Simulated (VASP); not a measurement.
**Mn: single point with BLYP**

Mn:

```
Mn
1.0
    -1.37129    1.37129    1.37129
     1.37129   -1.37129    1.37129
     1.37129    1.37129   -1.37129
Mn
1
Direct
  0.00000 0.00000 0.00000
```

This cell differs from its parent crystal: volume scaled by 0.92.

| Item | Value |
| --- | --- |
| Program | VASP 6.6.1 |
| Task | single point |
| Functional | BLYP |
| Potentials or basis | VASP PAW PBE potentials, release 64 (Mn_pv) |
| Cutoff | 520 eV |
| k mesh | 18 × 18 × 18 |
| Occupations | fermi-dirac, width 0.1 eV |
| Spin | no spin polarisation |

```yaml
Pressure: 25.0 GPa
```

Levels at points of the mesh, in eV from the Fermi level:
| k point | band 2 | band 3 | band 4 | band 5 | band 6 | band 7 | band 8 | band 9 | band 10 | band 11 |
| --- | --- | --- | --- | --- | --- | --- | --- | --- | --- | --- |
| (0.00, 0.00, 0.00) | -47.82 | -47.82 | -8.62 | -1.73 | -1.73 | -1.73 | 0.37 | 0.37 | 24.33 | 24.33 |
| (0.50, 0.00, 0.00) | -48.10 | -47.82 | -5.14 | -3.25 | 0.35 | 0.69 | 0.99 | 2.02 | 9.85 | 18.54 |
| (0.50, 0.50, 0.50) | -48.43 | -48.43 | -5.02 | -5.02 | 1.63 | 1.63 | 1.63 | 11.13 | 11.13 | 11.13 |

It took 22 s on 1 thread of Intel(R) Xeon(R) Platinum 8375C CPU @ 2.90GHz (Ice Lake), on a shared host, peak memory 0.14 GiB.

Caveat: the PAW data sets were made with another functional, which shifts forces and pressure a little; the run has no spin polarisation. Spin polarisation is off, so any magnetic state and its effect on volume and gap are missing.
